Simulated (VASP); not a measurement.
# NaVS2 (R-3m) in VASP: a series of runs, part 3 of 3

VASP 6.6.1. The steps go on from the part before.

## Step 5: Single point, LDA (15.94 Å³/atom)

This run uses another cell than the first one, of 15.94 Å³/atom.

INCAR

```
PREC     = Accurate       # precision mode
ENCUT    = 520            # plane-wave cutoff, eV
EDIFF    = 1E-7           # SCF threshold, eV
ISMEAR   = -1             # smearing method
SIGMA    = 0.03           # smearing width, eV
LREAL    = F              # projectors in reciprocal space
LASPH    = T              # aspherical terms in the spheres
NELM     = 80             # most SCF steps
ALGO     = Normal         # electronic algorithm
ISIF     = 2              # what is computed and relaxed
LWAVE    = F              # write WAVECAR
LCHARG   = F              # write CHGCAR
NBANDS   = 24             # bands
```

KPOINTS

```
regular mesh
0
Gamma
  11 11 11
```

POSCAR

```
NaVS2
1.0
    1.7242413180      0.9954911891      6.1915251554
   -1.7242413180      0.9954911891      6.1915251554
    0.0000000000     -1.9909823782      6.1915251554
Na V S
1 1 2
Direct
    0.5000000000      0.5000000000      0.5000000000
    0.0000000000      0.0000000000      0.0000000000
    0.2643788700      0.2643788700      0.2643788700
    0.7356211300      0.7356211300      0.7356211300
```

Launch:

```
> cat potpaw_LDA.64/Na_pv/POTCAR potpaw_LDA.64/V_sv/POTCAR potpaw_LDA.64/S/POTCAR > POTCAR
> mpirun -np 1 vasp_std > vasp.out
```

Run time: 4.4 min. Hardware: 1 thread of Intel Xeon 6975P-C (Granite Rapids), shared host; peak memory 0.39 GiB.

It converged, with:

```yaml
Free_energy: -24.9021 eV
Pressure: 0.2 GPa
Largest_force: 0.408 eV/Å
Band_gap_on_the_k_mesh: zero (bands 16 and 17 overlap by 0.57 eV)
```

Forces in eV/Å, atoms in the order of the input:
```
Na   0.000  0.000  0.000
V    0.000  0.000  0.000
S    0.000  0.000 -0.408
S    0.000  0.000  0.408
```

Stress tensor (GPa, compression positive):
```
-2.68  0.00  0.00
 0.00 -2.68  0.00
 0.00  0.00  5.93
```

Levels at points of the mesh, in eV from the Fermi level:
```tsv
k point	band 13	band 14	band 15	band 16	band 17	band 18	band 19	band 20
(0.00, 0.00, 0.00)	-1.70	-1.06	-1.06	-0.49	-0.49	0.11	2.60	2.60
```

Caveat: the run has no spin polarisation. With open d or f shells a metallic result of LDA can be an artefact of self-interaction; +U or a hybrid may open a gap.

## Step 6: Single point, LDA (17.03 Å³/atom)

This run uses another cell than the first one, of 17.03 Å³/atom.

INCAR

```
PREC     = Accurate       # precision mode
ENCUT    = 520            # plane-wave cutoff, eV
EDIFF    = 1E-6           # SCF threshold, eV
ISMEAR   = -1             # smearing method
SIGMA    = 0.03           # smearing width, eV
LREAL    = False          # projectors in reciprocal space
LASPH    = True           # aspherical terms in the spheres
NELM     = 80             # most SCF steps
ALGO     = Normal         # electronic algorithm
ISIF     = 2              # what is computed and relaxed
LWAVE    = False          # write WAVECAR
LCHARG   = True           # write CHGCAR
GGA      = CA             # functional
LELF     = True           # ELF
LVHAR    = True         
NBANDS   = 24             # bands
```

KPOINTS

```
Automatic mesh
0
Gamma
  11 11 11
```

POSCAR

```
NaVS2
1.0
    1.7625702752      1.0176204228      6.3291594297
   -1.7625702752      1.0176204228      6.3291594297
    0.0000000000     -2.0352408457      6.3291594297
Na V S
1 1 2
Direct
    0.5000000000      0.5000000000      0.5000000000
    0.0000000000      0.0000000000      0.0000000000
    0.2643788700      0.2643788700      0.2643788700
    0.7356211300      0.7356211300      0.7356211300
```

Potentials or basis: VASP PAW LDA potentials, release 64 (Na_pv, V_sv, S).

Launch:

```
> cat potpaw_LDA.64/Na_pv/POTCAR potpaw_LDA.64/V_sv/POTCAR potpaw_LDA.64/S/POTCAR > POTCAR
> mpirun -np 1 vasp_std > vasp.out
```

OUTCAR:

```text
PREC = Accurate
   ENCUT = 520
   EDIFF = 1E-6
   ISMEAR = -1
   LREAL = False
   LASPH = True
   NELM = 80
   ISIF = 2
   GGA = CA

 ion  position               nearest neighbor table
   1  0.500  0.500  0.500-   3 2.75   4 2.75   3 2.75   3 2.75   4 2.75   4 2.75
   2  0.000  0.000  0.000-   4 2.42   3 2.42   4 2.42   4 2.42   3 2.42   3 2.42
   3  0.264  0.264  0.264-   2 2.42   2 2.42   2 2.42   1 2.75   1 2.75   1 2.75
   4  0.736  0.736  0.736-   2 2.42   2 2.42   2 2.42   1 2.75   1 2.75   1 2.75

  LATTYP: Found a trigonal (rhomboedric) cell.
 ALAT       =     6.6483429805
 COS(alpha) =     0.8594288989

  Lattice vectors:

 A1 = (   1.7625702752,   1.0176204228,   6.3291594297)
 A2 = (  -1.7625702752,   1.0176204228,   6.3291594297)
 A3 = (   0.0000000000,  -2.0352408457,   6.3291594297)

Analysis of symmetry for initial positions (statically):
=====================================================================
 Subroutine PRICEL returns:
 Original cell was already a primitive cell.

 Routine SETGRP: Setting up the symmetry group for a
 trigonal (rhombohedral) supercell.

 Subroutine GETGRP returns: Found 12 space group operations
 (whereof 12 operations were pure point group operations)
 out of a pool of 12 trial point group operations.

The static configuration has the point symmetry D_3d.

Analysis of symmetry for dynamics (positions and initial velocities):
=====================================================================
 Subroutine PRICEL returns:
 Original cell was already a primitive cell.

 Routine SETGRP: Setting up the symmetry group for a
 trigonal (rhombohedral) supercell.

 Subroutine GETGRP returns: Found 12 space group operations
 (whereof 12 operations were pure point group operations)
 out of a pool of 12 trial point group operations.

The dynamic configuration has the point symmetry D_3d.

[... 112 lines left out ...]
   PSTRESS=    0.0 pullay stress
   NELECT =      32.0000    total number of electrons
   NUPDOWN=      -1.0000    fix difference up-down
   EMIN   =  10.00;   EMAX   =-10.00  energy-range for DOS
   EFERMI =   0.00;   METHOD = LEGACY
   ISMEAR =    -1;   SIGMA  =   0.03  broadening in eV -4-tet -1-fermi 0-gaus
   EFERMI_NEDOS =   21; number of points for ismear=-14 and -15
   IALGO  =     38    algorithm
   IMIX   =      4    mixing-type and parameters
     AMIX     =   0.40;   BMIX     =  1.00
     AMIX_MAG =   1.60;   BMIX_MAG =  1.00
  volume/ion in A,a.u.               =      17.03       114.91
  Fermi-wavevector in a.u.,A,eV,Ry     =   1.272668  2.404993 22.037121  1.619683
  Thomas-Fermi vector in A             =   2.405533
   LORBIT       =      0    0 simple, 1 ext, 2 COOP (PROOUT), +10 PAW based schemes
   GGA     = CA    functional components
   LHFCALC =     F    Hartree Fock is set to
   AEXX    =    0.0000 exact exchange contribution
   IVDW    =     0    specifies the selected vdW correction
   LEPSILON=     F    determine dielectric tensor
   LRPA    =     F    only Hartree local field effects (RPA)
 non-spin polarized calculation
  energy-cutoff  :      520.00
  volume of cell :       68.11
 maximum number of plane-waves:      1866
 NGX is ok and might be reduce to    50
   NGX = 25   NGY = 25   NGZ = 25

 number of electron      31.9999995 magnetization

 Free energy of the ion-electron system (eV)
  ---------------------------------------------------
  ext. energy  EPLUGINS =         0.00000000
  ---------------------------------------------------
  free energy    TOTEN  =       -24.82439875 eV

  energy without entropy =      -24.81682973  energy(sigma->0) =      -24.82061424

 E-fermi :   5.8502     XC(G=0): -10.5728

 val. band max:        5.8385165523   @ k =  -0.3636   0.3636   0.0909
 cond. band min:       5.8514097327   @ k =  -0.2727   0.3636   0.0909
 fundamental gap:      0.0128931803
 Fermi energy:         5.8501514111

 k-point     1 :       0.0000    0.0000    0.0000
  band No.  band energies     occupation
      1     -58.2937      2.00000
      2     -32.6365      2.00000
      3     -32.6365      2.00000
      4     -32.3684      2.00000
      5     -18.0898      2.00000
      6     -18.0530      2.00000
[... 637 lines left out ...]
     23      12.7669      0.00000
     24      13.7102      0.00000

 [... further k-points ...]
[... 5 lines left out ...]
  --------------------------------------------------------------------------------------
  -------------------------------------------------------------------------------------
  Total       -3.4986561     -3.4986561     -0.2601138      0.0000000      0.0000000      0.0000000
  in kB      -82.2966761    -82.2966761     -6.1184924      0.0000000      0.0000000      0.0000000
  external PRESSURE =     -56.9039482 kB  Pullay stress =       0.0000000 kB

 VOLUME and BASIS-vectors are now :
 -----------------------------------------------------------------------------
  energy-cutoff  :      520.00
  volume of cell :       68.11
      direct lattice vectors                 reciprocal lattice vectors
     1.762570275  1.017620423  6.329159430     0.283676632  0.163780780  0.052666288
    -1.762570275  1.017620423  6.329159430    -0.283676632  0.163780780  0.052666288
     0.000000000 -2.035240846  6.329159430     0.000000000 -0.327561560  0.052666288

 POSITION                                       TOTAL-FORCE (eV/Angst)
 -----------------------------------------------------------------------------------
      0.00000     -0.00000      9.49374         0.000000     -0.000000      0.000000
      0.00000      0.00000      0.00000        -0.000000     -0.000000      0.000000
      0.00000     -0.00000      5.01989        -0.000000     -0.000000      0.093697
      0.00000     -0.00000     13.96759        -0.000000      0.000000     -0.093697
 -----------------------------------------------------------------------------------
    total drift:                                0.000000     -0.000000     -0.000000

  FREE ENERGIE OF THE ION-ELECTRON SYSTEM (eV)
  ---------------------------------------------------
  free  energy   TOTEN  =       -24.8243987516 eV

  energy  without entropy=      -24.8168297324  energy(sigma->0) =      -24.82061424
```

OSZICAR:

```text
N       E                     dE             d eps       ncg     rms          rms(c)
DAV:   1     0.311847618028E+03    0.31185E+03   -0.15652E+04  7008   0.142E+03
DAV:   2    -0.552300805284E+01   -0.31737E+03   -0.30113E+03  7336   0.413E+02
DAV:   3    -0.278119744999E+02   -0.22289E+02   -0.21703E+02  8936   0.105E+02
DAV:   4    -0.283811676967E+02   -0.56919E+00   -0.56758E+00  8192   0.175E+01
DAV:   5    -0.283962184259E+02   -0.15051E-01   -0.15047E-01  9496   0.283E+00    0.194E+01
DAV:   6    -0.278007688299E+02    0.59545E+00   -0.20140E+01  7168   0.416E+01    0.189E+01
DAV:   7    -0.254250079356E+02    0.23758E+01   -0.20450E+01  7896   0.430E+01    0.889E+00
DAV:   8    -0.248803369984E+02    0.54467E+00   -0.14826E+00  7560   0.963E+00    0.212E+00
DAV:   9    -0.248275781857E+02    0.52759E-01   -0.15620E-01  8840   0.306E+00    0.650E-01
DAV:  10    -0.248246954192E+02    0.28828E-02   -0.17794E-02  7904   0.111E+00    0.248E-01
DAV:  11    -0.248246224102E+02    0.73009E-04   -0.13016E-03  9304   0.277E-01    0.183E-01
DAV:  12    -0.248244590786E+02    0.16333E-03   -0.77034E-04  8104   0.322E-01    0.783E-02
DAV:  13    -0.248243993484E+02    0.59730E-04   -0.11956E-04  7904   0.129E-01    0.254E-02
DAV:  14    -0.248243986932E+02    0.65518E-06   -0.12188E-05  8624   0.228E-02    0.695E-03
DAV:  15    -0.248243987516E+02   -0.58426E-07   -0.33934E-07  5416   0.472E-03
   1 F= -.24824399E+02 E0= -.24820614E+02  d E =-.756902E-02
```

Wall time 6 min (1 thread of Intel Xeon 6975P-C (Granite Rapids), shared host); peak memory 0.43 GiB.

What came out:

```yaml
Free_energy: -24.8244 eV
Pressure: -5.7 GPa
Largest_force: 0.094 eV/Å
Band_gap_on_the_k_mesh: zero (bands 16 and 17 overlap by 0.51 eV)
```

Forces in eV/Å, atoms in the order of the input:
```
Na   0.000  0.000  0.000
V    0.000  0.000  0.000
S    0.000  0.000  0.094
S    0.000  0.000 -0.094
```

Levels at points of the mesh, in eV from the Fermi level:
```tsv
k point	band 13	band 14	band 15	band 16	band 17	band 18	band 19	band 20
(0.00, 0.00, 0.00)	-1.69	-1.11	-1.11	-0.43	-0.43	0.11	2.37	2.37
```

Caveat: the cell stands under tension; the run has no spin polarisation. With open d or f shells a metallic result of LDA can be an artefact of self-interaction; +U or a hybrid may open a gap.

## Step 7: Single point, LDA, collinear spin, ferromagnetic start

This run uses another cell than the first one, of 18.12 Å³/atom.

INCAR

```
SYSTEM = NaVS2
ALGO = Normal
EDIFF = 1E-7
ENCUT = 520
GGA = CA
ISIF = 2
ISMEAR = -1
ISPIN = 2
LASPH = .True.
LCHARG = .True.
LELF = .True.
LMAXMIX = 4
LORBIT = 11
LREAL = .False.
LVHAR = .True.
LWAVE = .False.
MAGMOM = 0 2 0 0
NBANDS = 28
NELM = 150
PREC = Accurate
SIGMA = 0.03
```

KPOINTS

```
k-points
0
Gamma
  11 11 11
  0 0 0
```

POSCAR

```
NaVS2
1.0
    1.7993010104      1.0388269227      6.4610546979
   -1.7993010104      1.0388269227      6.4610546979
    0.0000000000     -2.0776538454      6.4610546979
Na V S
1 1 2
Direct
    0.5000000000      0.5000000000      0.5000000000
    0.0000000000      0.0000000000      0.0000000000
    0.2643788700      0.2643788700      0.2643788700
    0.7356211300      0.7356211300      0.7356211300
```

Launch:

```
> cat potpaw_LDA.64/Na_pv/POTCAR potpaw_LDA.64/V_sv/POTCAR potpaw_LDA.64/S/POTCAR > POTCAR
> mpirun -np 1 vasp_std > vasp.out
```

It took 53 min on 1 thread of Intel Xeon 8259CL, shared host; peak memory 0.61 GiB.

It converged, with:

| Property | Result |
| --- | --- |
| Free energy | -24.7723 eV |
| Pressure | -6.3 GPa |
| Largest force | 0.543 eV/Å |
| Band gap on the k mesh | zero (filled and empty bands overlap) |
| Net moment | 2.00 μB per cell |
| Site moments | Na +0.00; V +1.82; S -0.04 μB |
| Valence electrons inside the program's atomic spheres | Na 6.05; V 11.36; S 3.74 |

Forces on the atoms (eV/Å):
```
Na   0.000  0.000  0.000
V    0.000  0.000  0.000
S    0.000  0.000  0.543
S    0.000  0.000 -0.543
```

Stress tensor (GPa, compression positive):
```
-6.77  0.00  0.00
 0.00 -6.77  0.00
 0.00  0.00 -5.29
```

Levels at points of the mesh, in eV from the Fermi level:
Spin up:
| k point | band 14 | band 15 | band 16 | band 17 | band 18 | band 19 | band 20 | band 21 |
| --- | --- | --- | --- | --- | --- | --- | --- | --- |
| (0.00, 0.00, 0.00) | -1.04 | -1.04 | -0.81 | -0.81 | -0.37 | 2.12 | 2.12 | 3.22 |
Spin down:
```csv
k point,band 13,band 14,band 15,band 16,band 17,band 18
"(0.00, 0.00, 0.00)",-1.53,-1.01,-1.01,0.66,0.66,0.96
```

Caveat: the cell stands under tension. With open d or f shells a metallic result of LDA can be an artefact of self-interaction; +U or a hybrid may open a gap.

## Step 8: The runs side by side

```tsv
spin	cell	gap on the mesh (eV)	pressure (GPa)	largest force (eV/Å)
off	a = 6.026 Å, angles 30.7°, 4 atoms	none	38.2	2.94
off	a = 6.194 Å, angles 30.7°, 4 atoms	none	20.7	1.88
off	a = 6.352 Å, angles 30.7°, 4 atoms	none	8.5	1.05
off	a = 6.504 Å, angles 30.7°, 4 atoms	none	0.2	0.41
off	a = 6.648 Å, angles 30.7°, 4 atoms	none	-5.7	0.09
collinear, ferromagnetic start	a = 6.787 Å, angles 30.7°, 4 atoms	none	-6.3	0.54
```

Alike in all rows: task single point; level LDA; potentials or basis VASP PAW LDA potentials, release 64 (Na_pv, V_sv, S); k mesh 11 × 11 × 11; cutoff (eV) 520; smearing fermi-dirac 0.03 eV.

Caveats: the cell stands under pressure (at least some runs); forces of over 1 eV/Å act on the atoms, so gaps and moduli don't describe the material at rest (at least some runs); the cell stands under tension (at least some runs).

Total energies depend on the potentials used, so only differences within one code and one set of settings carry meaning.
